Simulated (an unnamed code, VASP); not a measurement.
ZnO: VASP beside the unnamed code

The input POSCAR:

```
ZnO
1.0
    1.4904154790      0.8604917780      2.3962612388
   -1.4904154790      0.8604917780      2.3962612388
    0.0000000000     -1.7209835560      2.3962612388
Zn O
1 1
Direct
    0.0000000000      0.0000000000      0.0000000000
    0.5000000000      0.5000000000      0.5000000000
```

Contents of INCAR.step1:

```
PREC = Accurate
ENCUT = 600
ISMEAR = 0
SIGMA = 0.1
LREAL = False
LASPH = True
NELM = 100
GGA = PE
ALGO = Normal
EDIFF = 1E-4
LWAVE = True
LCHARG = False
```

The input INCAR.step2:

```
PREC = Accurate
ENCUT = 600
EDIFF = 1E-6
ISMEAR = 0
SIGMA = 0.1
LREAL = False
LASPH = True
NELM = 100
ALGO = Normal
ISIF = 3
LWAVE = False
LCHARG = False
METAGGA = R2SCAN
LMIXTAU = True
IBRION = 2
NSW = 80
EDIFFG = -0.05
ISTART = 1
```

KPOINTS

```
regular mesh
0
Gamma
  12 12 12
```

Input for the unnamed code:

```yaml
crystal:
  lattice:
    - [1.490415479, 0.860491778, 2.3962612388]
    - [-1.490415479, 0.860491778, 2.3962612388]
    - [0.0, -1.720983556, 2.3962612388]
  atoms:
    - { symbol: Zn, position: [0.0, 0.0, 0.0] }
    - { symbol: O, position: [0.5, 0.5, 0.5] }
basis:
  ecutwfc: 500
kpoints:
  mp_grid: { grid: [12, 12, 12] }
hamiltonian:
  xc: r2scan
scf:
  occupations: { method: gaussian, width: 0.1 }
output:
  forces: true
  stress: true
  eigenvalues: true
relax:
  adjacent_minimum: "off"
  f_tol: 0.05
  max_steps: 60
  cell: { stress_tol: 0.5 }
```

Alike in both runs: task relaxation of cell and atoms; functional r2SCAN; k mesh 12 × 12 × 12; occupations gaussian, width 0.1 eV; no spin polarisation.

```csv
,VASP,unnamed code
version,VASP 6.6.1,unnamed code
potentials or method,"VASP PAW PBE potentials, release 64 (Zn, O)","scalar-relativistic, plane waves, PAW"
plane-wave cutoff (eV),600,500
valence electrons in the cell,18,18
```

|  | VASP | unnamed code | unnamed code less VASP |
| --- | --- | --- | --- |
| gap on the k mesh at the Fermi level, each at its own relaxed structure (eV) | 1.51 | 1.58 | +0.067 |
| relaxed volume (Å³/atom) | 9.78 | 9.70 | -0.089 |
| relaxed length of the cell vector where the two differ most in proportion (Å) | 3.019 | 3.015 | -0.0035 |

VASP's potentials were made for PBE, not for r2SCAN.

Time and hardware:

|  | VASP | unnamed code |
| --- | --- | --- |
| wall time | not given | 31 s |
| run on | 1 core | 1 thread |
| processor | AMD EPYC 9R45 (Zen 5) | Arm Neoverse V1 |
| launch command | `mpirun -np 1 vasp_std > vasp.out` | `dft run input.yaml --threads 1 --pin off --max-ram 2560MiB --backend cpu --events-out ev --progress --plain --runs-dir out` |

Each time is that of a single run on a shared host, so it is rough. The unnamed code's time covers its whole relaxation, of 4 steps. The unnamed code was a development build.
